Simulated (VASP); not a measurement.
Here is a VASP 6.6.1 calculation.

INCAR

```
PREC     = Accurate       # precision mode
ENCUT    = 520            # plane-wave cutoff, eV
EDIFF    = 1E-6           # SCF threshold, eV
ISMEAR   = 0              # smearing method
SIGMA    = 0.1            # smearing width, eV
LREAL    = F              # projectors in reciprocal space
LASPH    = T              # aspherical terms in the spheres
NELM     = 100            # most SCF steps
ALGO     = Normal         # electronic algorithm
ISIF     = 2              # what is computed and relaxed
LWAVE    = F              # write WAVECAR
LCHARG   = T              # write CHGCAR
GGA      = PE             # functional
LELF     = T              # ELF
LVHAR    = T            
NBANDS   = 20             # bands
```

KPOINTS

```
regular mesh
0
Gamma
  15 15 10
```

POSCAR

```
Ta2N
1.0
    3.1357410381      0.0000000000      0.0000000000
   -1.5678705190      2.7156313986      0.0000000000
    0.0000000000      0.0000000000      4.6134438714
Ta N
2 1
Direct
    0.6666666700      0.3333333300      0.7075646204
    0.3333333300      0.6666666700      0.2924353796
    0.0000000000      0.0000000000      0.0000000000
```

Potentials or basis: VASP PAW PBE potentials, release 64 (Ta_pv, N).

Run with:

```console
$ cat potpaw_PBE.64/Ta_pv/POTCAR potpaw_PBE.64/N/POTCAR > POTCAR
$ mpirun -np 1 vasp_std > vasp.out
```

What does it give for the largest force?

5.683 eV/Å.

Predict the pressure.

16.5 GPa.

Predict the band gap on the k mesh.

zero (an odd number of electrons rules out a gap without spin polarisation).

Stress tensor (GPa, compression positive):
```
 6.36  0.00  0.00
 0.00  6.36  0.00
 0.00  0.00 36.85
```

Caveat: the cell differs from its parent crystal (strained and its atoms moved); the stress differs along the axes, from 6 to 37 GPa; spin-orbit coupling is left out, which moves the levels of the heavy elements; forces of over 1 eV/Å act on the atoms, so gaps and moduli don't describe the material at rest.

The PBE single point behind this (3 atoms in its input) needed 2.2 min of wall time on one MPI rank of Intel Xeon Platinum 8259CL (Skylake/Cascade Lake). The host was shared with other jobs.
